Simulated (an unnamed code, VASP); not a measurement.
# One calculation of GePt, two programs

Contents of INCAR:

```
SYSTEM = GePt
PREC = Accurate ; ENCUT = 520
EDIFF = 1E-6 ; ISMEAR = 0
SIGMA = 0.15 ; LREAL = Auto
LASPH = .TRUE. ; NELM = 80
ALGO = Normal ; ISIF = 2
LWAVE = .FALSE. ; LCHARG = .FALSE.
GGA = PS ; NBANDS = 110
KPAR = 2
```

KPOINTS

```
regular mesh
0
G
  10 7 4
  0 0 0
```

POSCAR

```
GePt
1.0
    0.0000000000     -3.7003359833      0.0000000000
    0.0000000000      0.0000000000     -6.0924386004
   11.4812010692      0.0000000000      0.0000000000
Ge Pt
8 8
Direct
    0.2500000000      0.4119771078      0.4075797125
    0.2500000000      0.4119771078      0.9075797125
    0.7500000000      0.5880228922      0.0924202875
    0.7500000000      0.5880228922      0.5924202875
    0.7500000000      0.9119771078      0.3424202875
    0.7500000000      0.9119771078      0.8424202875
    0.2500000000      0.0880228922      0.1575797125
    0.2500000000      0.0880228922      0.6575797125
    0.2500000000      0.8088406363      0.4996217354
    0.2500000000      0.8088406363      0.9996217354
    0.7500000000      0.1911593637      0.0003782646
    0.7500000000      0.1911593637      0.5003782646
    0.7500000000      0.3088406363      0.2503782646
    0.7500000000      0.3088406363      0.7503782646
    0.2500000000      0.6911593637      0.2496217354
    0.2500000000      0.6911593637      0.7496217354
```

Input for the unnamed code:

```yaml
crystal:
  lattice:
    - [0.0, -3.7003359833, 0.0]
    - [0.0, 0.0, -6.0924386004]
    - [11.4812010692, 0.0, 0.0]
  atoms:
    - { symbol: Ge, position: [0.25, 0.4119771078, 0.4075797125] }
    - { symbol: Ge, position: [0.25, 0.4119771078, 0.9075797125] }
    - { symbol: Ge, position: [0.75, 0.5880228922, 0.0924202875] }
    - { symbol: Ge, position: [0.75, 0.5880228922, 0.5924202875] }
    - { symbol: Ge, position: [0.75, 0.9119771078, 0.3424202875] }
    - { symbol: Ge, position: [0.75, 0.9119771078, 0.8424202875] }
    - { symbol: Ge, position: [0.25, 0.0880228922, 0.1575797125] }
    - { symbol: Ge, position: [0.25, 0.0880228922, 0.6575797125] }
    - { symbol: Pt, position: [0.25, 0.8088406363, 0.4996217354] }
    - { symbol: Pt, position: [0.25, 0.8088406363, 0.9996217354] }
    - { symbol: Pt, position: [0.75, 0.1911593637, 0.0003782646] }
    - { symbol: Pt, position: [0.75, 0.1911593637, 0.5003782646] }
    - { symbol: Pt, position: [0.75, 0.3088406363, 0.2503782646] }
    - { symbol: Pt, position: [0.75, 0.3088406363, 0.7503782646] }
    - { symbol: Pt, position: [0.25, 0.6911593637, 0.2496217354] }
    - { symbol: Pt, position: [0.25, 0.6911593637, 0.7496217354] }
basis:
  ecutwfc: 420
kpoints:
  mp_grid: { grid: [10, 7, 4] }
hamiltonian:
  xc: pbesol
scf:
  occupations: { method: gaussian, width: 0.15 }
output:
  forces: true
  stress: true
  eigenvalues: true
```

Alike in both runs: task single point; functional PBEsol; k mesh 10 × 7 × 4; occupations gaussian, width 0.15 eV; no spin polarisation.

```csv
,VASP,unnamed code
version,VASP 6.6.1,unnamed code
potentials or method,"VASP PAW PBE potentials, release 64 (Ge_d, Pt)","scalar-relativistic, plane waves, PAW"
plane-wave cutoff (eV),520,420
valence electrons in the cell,192,256
```

The unnamed code gave:

| Quantity | Value |
| --- | --- |
| gap on the k mesh at the Fermi level (eV) | none |
| pressure (GPa) | 0.0 |
| traceless stress, the component that is largest in VASP (GPa) | -0.26 |
| rms of the force components (eV/Å) | 0.006 |

Task: Estimate VASP's values.

Result: gap on the k mesh at the Fermi level (eV): none; pressure (GPa): -0.1; traceless stress, the component that is largest in VASP (GPa): -0.28; rms of the force components (eV/Å): 0.005.

VASP's potentials were made for PBE, not for PBEsol. Atom by atom the forces differ by 0.002 eV/Å (rms over components). A gap of «none» marks a metal or a gap that the smearing closes. VASP's potentials hold 192 valence electrons a cell and the unnamed code's 256, so a difference there can come from the potentials and not from the codes.

Neither program's run includes spin-orbit coupling.

Run times:

- unnamed code: 66 s of wall time on 2 threads of an Intel Xeon Platinum 8375C (Ice Lake), started by `dft run input.yaml --threads 2 --pin off --max-ram 5120MiB --backend cpu --events-out ev --progress --plain --runs-dir out`.

Each run was timed once on a shared host, so it is rough. A time includes anything else that the run computed. The unnamed code was a development build.
